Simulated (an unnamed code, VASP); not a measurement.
## Pd4Pt in VASP and in the unnamed code

```
Pd Pt
1.0
     4.84611    0.00000    0.00000
     0.00000    4.84611    0.00000
     0.00000    0.00000    5.14146
Pd Pt
4 1
Direct
  0.00000 0.50000 0.00000
  0.50000 0.00000 0.00000
  0.00000 0.50000 0.50000
  0.50000 0.00000 0.50000
  0.50000 0.50000 0.00000
```

Alike in both runs: functional PBE; k mesh 4 × 4 × 3; occupations gaussian, width 0.2 eV; no spin polarisation.

The unnamed code relaxed the structure, and its values are those at the end. VASP's run is a single point on that final structure, the one shown.

|  | VASP | unnamed code |
| --- | --- | --- |
| version | VASP 6.6.1 | unnamed code |
| potentials or method | VASP PAW PBE potentials, release 64 (Pd, Pt) | scalar-relativistic, plane waves, PAW |
| plane-wave cutoff (eV) | 520 | 420 |
| valence electrons in the cell | 50 | 90 |

|  | VASP | unnamed code | unnamed code less VASP |
| --- | --- | --- | --- |
| gap on the k mesh at the Fermi level (eV) | none | none | - |
| pressure (GPa) | -0.4 | -0.1 | +0.28 |

A gap of «none» marks a metal or a gap that the smearing closes. VASP's potentials hold 50 valence electrons a cell and the unnamed code's 90, so a difference there can come from the potentials and not from the codes.

The k mesh is coarse, so the values compare programs but aren't converged. Neither program's run includes spin-orbit coupling.

How long it took:

- unnamed code: 31 s of wall time on 1 thread of an Intel Xeon Platinum 8488C (Sapphire Rapids), started by `dft run input.yaml --threads 1 --pin off --max-ram 2560MiB --backend cpu --events-out ev --progress --plain --runs-dir out`.

Each time is that of a single run on a host shared with other jobs, which can slow it. The unnamed code's time covers its whole relaxation, of 10 steps. The unnamed code was a development build.
